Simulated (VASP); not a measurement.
GaIr, 2 atoms in the cell. Symmetry: R-3m, No. 166, trigonal system. The conventional cell has a = 4.141 Å, b = 4.141 Å, c = 5.477 Å, α = 90.00°, β = 90.00°, γ = 120.00°. Within 3.4 Å of Ga (site symmetry -3m) lie 8 Ir at 2.56 to 2.74 Å and 6 Ga at 3.01 Å. Ir (site symmetry -3m) has 8 Ga at 2.56 to 2.74 Å and 6 Ir at 3.01 Å within 3.4 Å.  This cell differs from its parent crystal: ratio of the length along [111] to the lengths across it x 1.08, volume and fractional coordinates fixed.

```yaml
Program: VASP 6.6.1
Task: single point
Functional: r2SCAN
Potentials_or_basis: VASP PAW PBE potentials, release 64 (Ga_d, Ir)
Cutoff: 520 eV
k_mesh: 18 × 18 × 18
Occupations: gaussian, width 0.15 eV
Spin: no spin polarisation
Dipole_correction: no
Further_INCAR_settings: ALGO = Normal; EDIFF = 1e-06; NBANDS = 18
```

Potentials or basis: VASP PAW PBE potentials, release 64 (Ga_d, Ir).

Run with:

```bash
$ cat potpaw_PBE.64/Ga_d/POTCAR potpaw_PBE.64/Ir/POTCAR > POTCAR
$ cp INCAR.step1 INCAR
$ mpirun -np 1 vasp_std > vasp.out
$ cp INCAR.step2 INCAR
$ mpirun -np 1 vasp_std > vasp.out
```

Hardware: 1 thread of Intel(R) Xeon(R) Platinum 8259CL CPU @ 2.50GHz (Skylake/Cascade Lake) (shared host).

How long does it take, and how much memory?

It took 8.2 min on 1 thread of Intel(R) Xeon(R) Platinum 8259CL CPU @ 2.50GHz (Skylake/Cascade Lake), on a shared host, peak memory 0.4 GiB. Counts: k points 580.
